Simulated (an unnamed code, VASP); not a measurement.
**GaAs in VASP and in the unnamed code**

```xyz
2
Lattice="0.0000 2.7691 2.9346 2.7691 0.0000 2.9346 2.7691 2.7691 0.0000" Properties=species:S:1:pos:R:3 pbc="T T T"
Ga    0.0000    0.0000    0.0000
As    1.3846    1.3846    1.4673
```

Change from the starting cell: strained cell.

Alike in both runs: functional PBE; k mesh 10 × 10 × 10; occupations gaussian, width 0.02 eV; no spin polarisation.

The unnamed code relaxed the structure, and its values are those at the end. VASP's run is a single point on that final structure, the one shown.

|  | VASP | unnamed code |
| --- | --- | --- |
| version | VASP 6.6.1 | unnamed code |
| potentials or method | VASP PAW PBE potentials, release 64 (Ga_d, As) | scalar-relativistic, plane waves, PAW |
| plane-wave cutoff (eV) | 500 | 420 |
| valence electrons in the cell | 18 | 28 |

```csv
,VASP,unnamed code,unnamed code less VASP
gap on the k mesh at the Fermi level (eV),0.40,0.40,-0.004
least direct gap on the mesh (eV),0.40,0.40,-0.004
pressure (GPa),3.7,3.5,-0.17
```

VASP's potentials hold 18 valence electrons a cell and the unnamed code's 28, so a difference there can come from the potentials and not from the codes. The unnamed code's warnings: stress scf threshold loose.

Cost of the runs:

- unnamed code: 1.9 s of wall time on 4 threads of an Intel Xeon 6975P-C (Granite Rapids), started by `dft run input.yaml --threads 4 --pin off --max-ram 8192MiB --backend cpu --events-out ev --progress --plain --runs-dir out`.

Each time is that of a single run on a shared host, so it is rough. The unnamed code's time covers its whole relaxation. The unnamed code was a development build.
